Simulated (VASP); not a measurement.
A run of VASP 6.6.1 is set up as follows.

File INCAR:

```
SYSTEM = NaGa3
PREC = Accurate ; ENCUT = 520
EDIFF = 1E-7 ; ISMEAR = 1
SIGMA = 0.1 ; LREAL = .FALSE.
LASPH = .TRUE. ; NELM = 80
ALGO = Normal ; ISIF = 2
LWAVE = .FALSE. ; LCHARG = .FALSE.
NBANDS = 31
```

KPOINTS

```
Automatic mesh
0
G
  4 4 4
  0 0 0
```

Contents of POSCAR:

```
NaGa3
1.0
    4.2456200000      0.0009000000      0.0234600000
    0.0009000000      4.2683400000     -0.0636300000
    0.0234600000     -0.0636300000      4.2995000000
Na Ga
1 3
Direct
    0.0016500000      0.0021600000      0.9996700000
    0.9969000000      0.5002300000      0.5100200000
    0.5013800000      0.0047400000      0.5068800000
    0.4916200000      0.4950400000      0.9987700000
```

Potentials or basis: VASP PAW LDA potentials, release 64 (Na_pv, Ga_d).

Command:

```bash
$ cat potpaw_LDA.64/Na_pv/POTCAR potpaw_LDA.64/Ga_d/POTCAR > POTCAR
$ mpirun -np 1 vasp_std > vasp.out
```

(1) Estimate the largest force.

(2) Predict the band gap on the k mesh.

(3) Predict the pressure.

Results:

(1) 0.167 eV/Å.

(2) zero (bands 23 and 24 overlap by 4.27 eV).

(3) -2.5 GPa.

Caveat: the k points lie up to 0.37 Å⁻¹ apart, too coarse for converged energies and pressures of a metal.

Time and hardware: the LDA single point behind this (4 atoms in its input) took 50 s on one MPI rank of Intel Xeon Platinum 8259CL (Skylake/Cascade Lake). The host was shared with other jobs, which can slow a run.
